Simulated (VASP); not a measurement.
# InP (P1) in VASP: single point with PBE+U

Aim: the single point of InP with PBE+U.

All numbers are computed with VASP 6.6.1; they aren't measurements. Logs are shortened: lines on timing, memory, paths and dates and some standing lists are left out, and cuts for length are marked.

## Step 1: The cell of the first run

The typed cell holds 2 atoms: a = 4.192 Å, b = 4.227 Å, c = 4.254 Å, α = 59.77°, β = 58.07°, γ = 59.54°.

## Step 2: Single point, PBE+U

Contents of INCAR:

```
PREC = Accurate
ENCUT = 500
EDIFF = 1E-6
ISMEAR = 1
SIGMA = 0.27
LREAL = F
LASPH = T
NELM = 200
ALGO = Normal
ISIF = 2
LWAVE = F
LCHARG = F
LDAU = T
LDAUTYPE = 2
LDAUL = 2 -1
LDAUU = 6.1 0
LDAUJ = 0 0
LDAUPRINT = 1
GGA = PE
NBANDS = 16
GGA_COMPAT = F
```

Contents of KPOINTS:

```
regular mesh
0
Gamma
  1 1 1
```

Contents of POSCAR:

```
InP
1.0
    0.0713882335      3.0013195578      2.9255648349
    2.9950330414      0.0138363663      2.9831167020
    2.9760668795      3.0399052631      0.0328025282
In P
1 1
Direct
    0.0000000000      0.0000000000      0.0000000000
    0.2500000000      0.2500000000      0.2500000000
```

Potentials or basis: VASP PAW PBE potentials, release 64 (In_d, P).

On the command line:

```sh
cat potpaw_PBE.64/In_d/POTCAR potpaw_PBE.64/P/POTCAR > POTCAR
mpirun -np 1 vasp_gam > vasp.out
```

OUTCAR:

```text
PREC = Accurate
   ENCUT = 500
   EDIFF = 1E-6
   ISMEAR = 1
   LREAL = F
   LASPH = T
   NELM = 200
   ISIF = 2
   GGA = PE

 ion  position               nearest neighbor table
   1  0.000  0.000  0.000-   2 2.52   2 2.57   2 2.59   2 2.60
   2  0.250  0.250  0.250-   1 2.52   1 2.57   1 2.59   1 2.60

  LATTYP: Found a triclinic cell.
 ALAT       =     7.3079834555
 B/A-ratio  =     0.5784388115
 C/A-ratio  =     1.3801787270
 COS(alpha) =     0.0005906383
 COS(beta)  =     0.4656886662
 COS(gamma) =     0.8692100193

  Lattice vectors:

 A1 = (  -3.0664212749,  -3.0151559241,  -5.9086815369)
 A2 = (  -2.9950330414,  -0.0138363663,  -2.9831167020)
 A3 = (   5.7569352204,  -5.9502170440,  -5.7607752745)

Analysis of symmetry for initial positions (statically):
=====================================================================
 Subroutine PRICEL returns:
 Original cell was already a primitive cell.

 Routine SETGRP: Setting up the symmetry group for a
 triclinic supercell.

 Subroutine GETGRP returns: Found  1 space group operations
 (whereof  1 operations were pure point group operations)
 out of a pool of  2 trial point group operations.

The static configuration has the point symmetry C_1 .

Analysis of symmetry for dynamics (positions and initial velocities):
=====================================================================
 Subroutine PRICEL returns:
 Original cell was already a primitive cell.

 Routine SETGRP: Setting up the symmetry group for a
 triclinic supercell.

 Subroutine GETGRP returns: Found  1 space group operations
 (whereof  1 operations were pure point group operations)
 out of a pool of  2 trial point group operations.

The dynamic configuration has the point symmetry C_1 .

 Subroutine INISYM returns: Found  1 space group operations
 (whereof  1 operations are pure point group operations),
 and found     1 'primitive' translations

----------------------------------------------------------------------------------------

                                     Primitive cell

  volume of cell :      52.2190

  direct lattice vectors                    reciprocal lattice vectors
     0.071388233  3.001319558  2.925564835    -0.173651922  0.168132324  0.173565755
     2.995033041  0.013836366  2.983116702     0.168424917 -0.166688881  0.166895307
     2.976066879  3.039905263  0.032802528     0.170681148  0.163718107 -0.172122311

  length of vectors
     4.191890382  4.227221265  4.254300658     0.297571067  0.289838195  0.292509424

  position of ions in fractional coordinates (direct lattice)
     0.000000000  0.000000000  0.000000000
     0.250000000  0.250000000  0.250000000

  ion indices of the primitive-cell ions
   primitive index   ion index
                 1           1
                 2           2

----------------------------------------------------------------------------------------

 KPOINTS: regular mesh

Automatic generation of k-mesh.
 Grid dimensions read from file:
 generate k-points for:    1    1    1

 Generating k-lattice:

  Cartesian coordinates                     Fractional coordinates (reciprocal lattice)
    -0.173651922  0.168132324  0.173565755     1.000000000 -0.000000000 -0.000000000
     0.168424917 -0.166688881  0.166895307    -0.000000000  1.000000000 -0.000000000
     0.170681148  0.163718107 -0.172122311     0.000000000 -0.000000000  1.000000000

  Length of vectors
     0.297571067  0.289838195  0.292509424

  Shift w.r.t. Gamma in fractional coordinates (k-lattice)
     0.000000000  0.000000000  0.000000000

 Subroutine IBZKPT returns following result:
 ===========================================

 Found      1 irreducible k-points:

 Following reciprocal coordinates:
            Coordinates               Weight
  0.000000  0.000000  0.000000      1.000000
   k-points           NKPTS =      1   k-points in BZ     NKDIM =      1   number of bands    NBANDS=     16
   number of dos      NEDOS =    301   number of ions     NIONS =      2
   total plane-waves  NPLWV =  32768
   dimension x,y,z NGX =    32 NGY =   32 NGZ =   32
   dimension x,y,z NGXF=    64 NGYF=   64 NGZF=   64
   ions per type =               1   1
   NGX,Y,Z   is equivalent  to a cutoff of  12.69, 12.58, 12.50 a.u.
   NGXF,Y,Z  is equivalent  to a cutoff of  25.38, 25.17, 25.01 a.u.
 SYSTEM =  unknown system
   PREC   = accura    normal or accurate (medium, high low for compatibility)
   ISTART =      0    job   : 0-new  1-cont  2-samecut
   ICHARG =      2    charge: 1-file 2-atom 10-const
   ISPIN  =      1    spin polarized calculation?
   LNONCOLLINEAR =      F non collinear calculations
   LSORBIT =      F    spin-orbit coupling
   LASPH  =      T    aspherical Exc in radial PAW
   ENCUT  =  500.0 eV  36.75 Ry    6.06 a.u.   7.64  7.71  7.76*2*pi/ulx,y,z
   NELM   =    200;   NELMIN=  2; NELMDL= -5     # of ELM steps
   EDIFF  = 0.1E-05   stopping-criterion for ELM
   LREAL  =      F    real-space projection
   EDIFFG = 0.1E-04   stopping-criterion for IOM
   NSW    =      0    number of steps for IOM
   IBRION =     -1    ionic relax: 0-MD 1-quasi-New 2-CG
   NFREE  =      0    steps in history (QN), initial steepest desc. (CG)
   ISIF   =      2    stress and relaxation
   ISYM   =      2    0-nonsym 1-usesym 2-fastsym
   POTIM  = 0.5000    time-step for ionic-motion
   TEBEG  =    0.0;   TEEND  =   0.0 temperature during run
   PSTRESS=    0.0 pullay stress
   NELECT =      18.0000    total number of electrons
   NUPDOWN=      -1.0000    fix difference up-down
   EMIN   =  10.00;   EMAX   =-10.00  energy-range for DOS
   EFERMI =   0.00;   METHOD = LEGACY
   ISMEAR =     1;   SIGMA  =   0.27  broadening in eV -4-tet -1-fermi 0-gaus
   EFERMI_NEDOS =   21; number of points for ismear=-14 and -15
   IALGO  =     38    algorithm
   IMIX   =      4    mixing-type and parameters
     AMIX     =   0.40;   BMIX     =  1.00
     AMIX_MAG =   1.60;   BMIX_MAG =  1.00
  volume/ion in A,a.u.               =      26.11       176.20
  Fermi-wavevector in a.u.,A,eV,Ry     =   1.147861  2.169143 17.926834  1.317585
  Thomas-Fermi vector in A             =   2.284539
   LORBIT       =      0    0 simple, 1 ext, 2 COOP (PROOUT), +10 PAW based schemes
 LDA+U is selected, type is set to LDAUTYPE =  2
   angular momentum for each species LDAUL =     2   -1
   U (eV)           for each species LDAUU =   6.1  0.0
   J (eV)           for each species LDAUJ =   0.0  0.0
   GGA     = PE    functional components
   LHFCALC =     F    Hartree Fock is set to
   AEXX    =    0.0000 exact exchange contribution
   IVDW    =     0    specifies the selected vdW correction
   LEPSILON=     F    determine dielectric tensor
   LRPA    =     F    only Hartree local field effects (RPA)
 non-spin polarized calculation
 Methfessel and Paxton  Order N= 1 SIGMA  =   0.27
  energy-cutoff  :      500.00
  volume of cell :       52.22
 maximum number of plane-waves:       669
 NGX is ok and might be reduce to    30
   NGX = 15   NGY = 15   NGZ = 15

atom =   1  type =  1  l = 2

 onsite density matrix

spin component  1

  1.0711  0.0038  0.0010 -0.0006  0.0000
  0.0038  1.0720  0.0003  0.0014 -0.0005
  0.0010  0.0003  0.9905 -0.0008 -0.0001
 -0.0006  0.0014 -0.0008  1.0769 -0.0014
  0.0000 -0.0005 -0.0001 -0.0014  0.9902

spin component  2

  1.0711  0.0038  0.0010 -0.0006  0.0000
  0.0038  1.0720  0.0003  0.0014 -0.0005
  0.0010  0.0003  0.9905 -0.0008 -0.0001
 -0.0006  0.0014 -0.0008  1.0769 -0.0014
  0.0000 -0.0005 -0.0001 -0.0014  0.9902

 occupancies and eigenvectors

  o =  0.9901  v = -0.0057  0.0039  0.4333  0.0178  0.9010  0.0000  0.0000  0.0000  0.0000  0.0000      0.0000  0.0000  0.0000  0.0000  0.0000  0.0000  0.0000  0.0000  0.0000  0.0000
  o =  0.9901  v =  0.0000  0.0000  0.0000  0.0000  0.0000 -0.0057  0.0039  0.4333  0.0178  0.9010      0.0000  0.0000  0.0000  0.0000  0.0000  0.0000  0.0000  0.0000  0.0000  0.0000
  o =  0.9905  v = -0.0111 -0.0051  0.9011  0.0011 -0.4335  0.0000  0.0000  0.0000  0.0000  0.0000      0.0000  0.0000  0.0000  0.0000  0.0000  0.0000  0.0000  0.0000  0.0000  0.0000
  o =  0.9905  v =  0.0000  0.0000  0.0000  0.0000  0.0000 -0.0111 -0.0051  0.9011  0.0011 -0.4335      0.0000  0.0000  0.0000  0.0000  0.0000  0.0000  0.0000  0.0000  0.0000  0.0000
  o =  1.0675  v =  0.0000  0.0000  0.0000  0.0000  0.0000 -0.7329  0.6646 -0.0059 -0.1450 -0.0018      0.0000  0.0000  0.0000  0.0000  0.0000  0.0000  0.0000  0.0000  0.0000  0.0000
  o =  1.0675  v = -0.7329  0.6646 -0.0059 -0.1450 -0.0018  0.0000  0.0000  0.0000  0.0000  0.0000      0.0000  0.0000  0.0000  0.0000  0.0000  0.0000  0.0000  0.0000  0.0000  0.0000
  o =  1.0751  v = -0.6742 -0.6817 -0.0128  0.2836 -0.0008  0.0000  0.0000  0.0000  0.0000  0.0000      0.0000  0.0000  0.0000  0.0000  0.0000  0.0000  0.0000  0.0000  0.0000  0.0000
  o =  1.0751  v =  0.0000  0.0000  0.0000  0.0000  0.0000 -0.6742 -0.6817 -0.0128  0.2836 -0.0008      0.0000  0.0000  0.0000  0.0000  0.0000  0.0000  0.0000  0.0000  0.0000  0.0000
  o =  1.0773  v = -0.0898 -0.3057  0.0063 -0.9477  0.0165  0.0000  0.0000  0.0000  0.0000  0.0000      0.0000  0.0000  0.0000  0.0000  0.0000  0.0000  0.0000  0.0000  0.0000  0.0000
  o =  1.0773  v =  0.0000  0.0000  0.0000  0.0000  0.0000 -0.0898 -0.3057  0.0063 -0.9477  0.0165      0.0000  0.0000  0.0000  0.0000  0.0000  0.0000  0.0000  0.0000  0.0000  0.0000

 number of electron      18.0000000 magnetization

 Free energy of the ion-electron system (eV)
  ---------------------------------------------------
  ext. energy  EPLUGINS =         0.00000000
  ---------------------------------------------------
  free energy    TOTEN  =         5.31657188 eV

  energy without entropy =        5.38816724  energy(sigma->0) =        5.34043700

 E-fermi :   6.0418     XC(G=0):  -8.7479

 val. band max:        5.9093406938   @ k =   0.0000   0.0000   0.0000
 cond. band min:       6.1456017792   @ k =   0.0000   0.0000   0.0000
 fundamental gap:      0.2362610854
 Fermi energy:         6.0417610835

 k-point     1 :       0.0000    0.0000    0.0000
  band No.  band energies     occupation
      1     -13.0568      2.00000
      2     -13.0309      2.00000
      3     -12.9890      2.00000
      4     -12.4951      2.00000
      5     -12.4806      2.00000
      6      -5.3566      2.00000
      7       5.8168      1.99614
      8       5.8688      1.87489
      9       5.9093      1.72961
     10       6.1456      0.39936
     11       9.0697     -0.00000
     12       9.2467     -0.00000
     13       9.5400     -0.00000
     14      13.2364      0.00000
     15      14.0570      0.00000
     16      14.4090      0.00000

------------------------ aborting loop because EDIFF is reached ----------------------------------------

  FORCE on cell =-STRESS in cart. coord.  units (eV):
  Direction    XX          YY          ZZ          XY          YZ          ZX
  --------------------------------------------------------------------------------------
  -------------------------------------------------------------------------------------
  Total        9.7919523     11.2752607      9.6095435      0.3939690     -0.0688759      0.9747441
  in kB      300.4352656    345.9459198    294.8386260     12.0876994     -2.1132407     29.9069588
  external PRESSURE =     313.7399372 kB  Pullay stress =       0.0000000 kB

 VOLUME and BASIS-vectors are now :
 -----------------------------------------------------------------------------
  energy-cutoff  :      500.00
  volume of cell :       52.22
      direct lattice vectors                 reciprocal lattice vectors
     0.071388233  3.001319558  2.925564835    -0.173651922  0.168132324  0.173565755
     2.995033041  0.013836366  2.983116702     0.168424917 -0.166688881  0.166895307
     2.976066879  3.039905263  0.032802528     0.170681148  0.163718107 -0.172122311

 POSITION                                       TOTAL-FORCE (eV/Angst)
 -----------------------------------------------------------------------------------
      0.00000      0.00000      0.00000        -0.134944      0.464805      0.211983
      1.51062      1.51377      1.48537         0.134944     -0.464805     -0.211983
 -----------------------------------------------------------------------------------
    total drift:                               -0.000142     -0.000009     -0.000016

  FREE ENERGIE OF THE ION-ELECTRON SYSTEM (eV)
  ---------------------------------------------------
  free  energy   TOTEN  =         5.3165718803 eV

  energy  without entropy=        5.3881672362  energy(sigma->0) =        5.34043700
```

Run time: 8.2 s. Hardware: 1 thread of Intel Xeon 8259CL, shared host; peak memory 0.17 GiB.

Results:

```
Free energy   : 5.3166 eV
Pressure      : 31.4 GPa
Largest force : 0.528 eV/Å
```

Forces in eV/Å, atoms in the order of the input:
```
In  -0.135  0.465  0.212
P    0.135 -0.465 -0.212
```

Eigenvalues of the final occupation matrices:
| site | spin | trace | eigenvalues |
| --- | --- | --- | --- |
| site 1 d | 1 | 5.20 | 0.99 0.99 1.07 1.08 1.08 |
| site 1 d | 2 | 5.20 | 0.99 0.99 1.07 1.08 1.08 |

Caveat: the k points lie up to 1.87 Å⁻¹ apart; spin-orbit coupling is left out, which moves the levels of the heavy elements; U without spin polarisation on a metal has little footing; the U is typed as a test and isn't derived for this compound.
